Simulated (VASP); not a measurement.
Here is a VASP 6.6.1 calculation.

POSCAR

```
KF
1.0
    3.1788706815      0.0000000000      0.0000000000
    0.0000000000      3.1788706815      0.0000000000
    0.0000000000      0.0000000000      3.1788706815
K F
1 1
Direct
    0.0000000000      0.0000000000      0.0000000000
    0.5000000000      0.5000000000      0.5000000000
```

INCAR.step1

```
SYSTEM = KF
  ALGO = Normal
  EDIFF = 1E-8
  ENCUT = 500
  GGA = PE
  ISMEAR = 0
  LASPH = .True.
  LCHARG = .False.
  LREAL = .False.
  LWAVE = .True.
  NELM = 80
  PREC = Accurate
  SIGMA = 0.01
```

The input INCAR.step2:

```
SYSTEM = KF
  ALGO = Exact
  EDIFF = 1E-8
  ENCUT = 500
  GGA = PE
  ISMEAR = 0
  ISTART = 1
  LASPH = .True.
  LCHARG = .False.
  LOPTICS = .True.
  LREAL = .False.
  LWAVE = .True.
  NBANDS = 50
  NELM = 1
  PREC = Accurate
  SIGMA = 0.01
```

INCAR.step3

```
SYSTEM = KF
  ALGO = EVGW0
  EDIFF = 1E-8
  ENCUT = 500
  ENCUTGW = 150.0
  GGA = PE
  ISMEAR = 0
  ISTART = 1
  LASPH = .True.
  LCHARG = .False.
  LREAL = .False.
  LWAVE = .False.
  NBANDS = 50
  NBANDSGW = 16
  NELMGW = 1
  NOMEGA = 48
  PREC = Accurate
  PRECFOCK = Fast
  SIGMA = 0.01
```

Contents of KPOINTS:

```
k-points
0
Gamma
  6 6 6
  0 0 0
```

Potentials or basis: VASP PAW PBE potentials, release 64 (K_sv_GW, F_GW).

The run is started by

```sh
$ cat potpaw_PBE.64/K_sv_GW/POTCAR potpaw_PBE.64/F_GW/POTCAR > POTCAR
$ cp INCAR.step1 INCAR
$ mpirun -np 1 vasp_std > vasp.out
$ cp INCAR.step2 INCAR
$ mpirun -np 1 vasp_std > vasp.out
$ cp INCAR.step3 INCAR
$ mpirun -np 1 vasp_std > vasp.out
```

Problem. What does it give for the quasiparticle gap?

Solution. 10.21 eV.

Problem. Predict the least direct quasiparticle gap.

Solution. 10.26 eV.

Problem. What does it give for the band gap on the k mesh, mean-field level?

Solution. 6.81 eV, indirect (least direct gap 6.85 eV).

Caveat: bands, screening cutoff and mesh are small and nothing is extrapolated, so the quasiparticle values aren't converged. A k mesh can miss the band edges.

The VASP run behind this (2 atoms in its input) took 9.5 min of wall time on one MPI rank of AMD EPYC 7R13. The host was shared with other jobs, which can slow a run.
